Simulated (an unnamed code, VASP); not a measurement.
**SrO: VASP beside the unnamed code**

POSCAR

```
SrO
1.0
    0.0000000000      2.5798923266      2.5798923266
    2.5798923266      0.0000000000      2.5798923266
    2.5798923266      2.5798923266      0.0000000000
Sr O
1 1
Direct
    0.0000000000      0.0000000000      0.0000000000
    0.5000000000      0.5000000000      0.5000000000
```

INCAR.step1

```
SYSTEM = SrO
ALGO     = Normal         ! electronic algorithm
EDIFF    = 1E-5           ! SCF threshold, eV
ENCUT    = 520            ! plane-wave cutoff, eV
GGA      = PE             ! functional
ISIF     = 2              ! what is computed and relaxed
ISMEAR   = 0              ! smearing method
LASPH    = .True.         ! aspherical terms in the spheres
LCHARG   = .False.        ! write CHGCAR
LREAL    = .False.        ! projectors in reciprocal space
LWAVE    = .True.         ! write WAVECAR
NBANDS   = 15             ! bands
NELM     = 100            ! most SCF steps
PREC     = Accurate       ! precision mode
SIGMA    = 0.01           ! smearing width, eV
```

The input INCAR.step2:

```
SYSTEM = SrO
AEXX     = 1.0            ! exact-exchange fraction
AGGAC    = 1.0          
ALDAC    = 1.0          
ALGO     = Normal         ! electronic algorithm
EDIFF    = 1E-7           ! SCF threshold, eV
ENCUT    = 520            ! plane-wave cutoff, eV
GGA      = PE             ! functional
HFSCREEN = 0.2078         ! screening, 1/A
ISIF     = 2              ! what is computed and relaxed
ISMEAR   = 0              ! smearing method
ISTART   = 1            
LASPH    = .True.         ! aspherical terms in the spheres
LCHARG   = .False.        ! write CHGCAR
LHFCALC  = .True.         ! exact exchange
LREAL    = .False.        ! projectors in reciprocal space
LWAVE    = .False.        ! write WAVECAR
NBANDS   = 15             ! bands
NELM     = 100            ! most SCF steps
PREC     = Accurate       ! precision mode
PRECFOCK = Normal       
SIGMA    = 0.01           ! smearing width, eV
```

File KPOINTS:

```
k-points
0
Gamma
  4 4 4
  0 0 0
```

Input for the unnamed code:

```yaml
crystal:
  lattice:
    - [0.0, 2.5798923266, 2.5798923266]
    - [2.5798923266, 0.0, 2.5798923266]
    - [2.5798923266, 2.5798923266, 0.0]
  atoms:
    - { symbol: Sr, position: [0.0, 0.0, 0.0] }
    - { symbol: O, position: [0.5, 0.5, 0.5] }
kpoints:
  mp_grid: { grid: [4, 4, 4] }
hamiltonian:
  xc:
    exchange: pbe
    correlation: pbe
    exx: { coeff: 1.0, omega: 0.2078 }
scf:
  occupations: { method: fixed }
  n_extra_bands: 4
output:
  forces: true
  stress: true
  eigenvalues: true
```

Alike in both runs: task single point; functional PBE-based screened hybrid with a share of 1.0 of exact exchange and HFSCREEN = 0.2078; k mesh 4 × 4 × 4; no spin polarisation.

```csv
,VASP,unnamed code
version,VASP 6.6.1,unnamed code
potentials or method,"VASP PAW PBE potentials, release 64 (Sr_sv, O)",plane waves
plane-wave cutoff (eV),520,420
occupations,"gaussian, width 0.01 eV",fixed
valence electrons in the cell,16,16
```

|  | VASP | unnamed code | unnamed code less VASP |
| --- | --- | --- | --- |
| gap on the k mesh at the Fermi level (eV) | 9.67 | 9.72 | +0.049 |
| pressure (GPa) | -6.0 | -6.3 | -0.37 |

VASP's potentials were made for PBE, not for PBE-based screened hybrid. The unnamed code's warnings: stress exchange threshold loose, stress scf threshold loose.

The k mesh is coarse, so the values compare programs but aren't converged.

Run times:

- unnamed code: 5.7 s of wall time on 4 threads of an Arm Neoverse N1, started by `dft run input.yaml --threads 4 --pin off --max-ram 3686MiB --backend cpu --events-out ev --progress --plain --runs-dir out`.

Each time is that of a single run on a shared host, so it is rough. A time includes anything else that the run computed. The unnamed code was a development build.
